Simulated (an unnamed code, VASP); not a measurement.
## Ga4As3P in VASP and in the unnamed code

```
CELL_PARAMETERS angstrom
-2.80589 2.80589 5.61063
2.80589 -2.80589 5.61063
2.80589 2.80589 -5.61063
ATOMIC_POSITIONS crystal
P 0.00000 0.00000 0.00000
Ga 0.63332 0.63332 0.51236
Ga 0.87903 0.36668 0.00000
Ga 0.12097 0.12097 0.48764
Ga 0.36668 0.87903 0.00000
As 0.25000 0.75000 0.50000
As 0.50000 0.50000 0.00000
As 0.75000 0.25000 0.50000
```

Alike in both runs: task single point; functional r2SCAN; k mesh 6 × 6 × 6; no spin polarisation.

|  | VASP | unnamed code |
| --- | --- | --- |
| version | VASP 6.6.1 | unnamed code |
| potentials or method | VASP PAW PBE potentials, release 64 (P, Ga_d, As) | plane waves, PAW |
| plane-wave cutoff (eV) | 520 | 500 |
| occupations | gaussian, width 0.01 eV | fixed |
| valence electrons in the cell | 72 | 102 |

```csv
,VASP,unnamed code,unnamed code less VASP
gap on the k mesh at the Fermi level (eV),1.27,1.29,+0.020
pressure (GPa),0.1,0.0,-0.09
```

VASP's potentials were made for PBE, not for r2SCAN. VASP's potentials hold 72 valence electrons a cell and the unnamed code's 102, so a difference there can come from the potentials and not from the codes.

Time and hardware:

|  | VASP | unnamed code |
| --- | --- | --- |
| wall time | not given | 28 s |
| run on | 1 core | 2 threads |
| processor | Intel Xeon Platinum 8488C (Sapphire Rapids) | AMD EPYC 7R13 (Zen 3) |
| launch command | `mpirun -np 1 vasp_std > vasp.out` | `dft run input.yaml --threads 2 --pin off --max-ram 29491MiB --backend cpu --events-out ev --progress --plain --runs-dir out` |

Each time is that of a single run on a host shared with other jobs, which can slow it. A run may also have computed things that aren't shown. The unnamed code was a development build.
